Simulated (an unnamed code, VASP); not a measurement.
**Hf2ClO4 in VASP and in the unnamed code**

```xyz
7
Lattice="3.5874 0.0000 0.0000 -1.7937 3.1068 0.0000 0.0000 0.0000 21.4612" Properties=species:S:1:pos:R:3 pbc="T T T"
O     0.0000    0.0000    4.0000
O     0.0000    2.0712    5.4646
O     1.7937    1.0356    6.8294
O     0.0000    0.0000    8.3612
Hf    1.7937    1.0356    4.7323
Hf    0.0000    2.0712    7.5708
Cl    1.7937    1.0356   11.1612
```

Alike in both runs: task single point; functional PBE; dispersion D3(BJ); k mesh 9 × 9 × 1; occupations gaussian, width 0.05 eV; collinear spin.

|  | VASP | unnamed code |
| --- | --- | --- |
| version | VASP 6.6.1 | unnamed code |
| potentials or method | VASP PAW PBE potentials, release 64 (O, Hf_pv, Cl) | scalar-relativistic, plane waves, PAW |
| plane-wave cutoff (eV) | 520 | 420 |
| valence electrons in the cell | 51 | 83 |

|  | VASP | unnamed code | unnamed code less VASP |
| --- | --- | --- | --- |
| gap on the k mesh at the Fermi level (eV) | none | none | - |
| rms of the force components (eV/Å) | 0.227 | 0.231 | +0.0042 |
| net moment per atom (μB) | 0.14 | 0.14 | 0.000 |
| size of the moment on the site where the two differ most (μB) | 0.71 | 0.90 | +0.187 |

Site moments also hang on the region over which each program counts them. A gap of «none» marks a metal or a gap that the smearing closes. VASP's potentials hold 51 valence electrons a cell and the unnamed code's 83, so a difference there can come from the potentials and not from the codes. The unnamed code's warnings: stability check not made.

Neither program's run includes spin-orbit coupling.

Time and hardware:

|  | VASP | unnamed code |
| --- | --- | --- |
| wall time | not given | 47 s |
| run on | 1 core | 1 thread |
| processor | Intel Xeon 6975P-C (Granite Rapids) | Arm Neoverse V2 |
| launch command | `mpirun -np 1 vasp_std > vasp.out` | `dft run input.yaml --threads 1 --pin off --max-ram 3072MiB --backend cpu --events-out ev --progress --plain --runs-dir out` |

Each run was timed once on a host shared with other jobs, which can slow it. A run may also have computed things that aren't shown. The unnamed code was a development build.
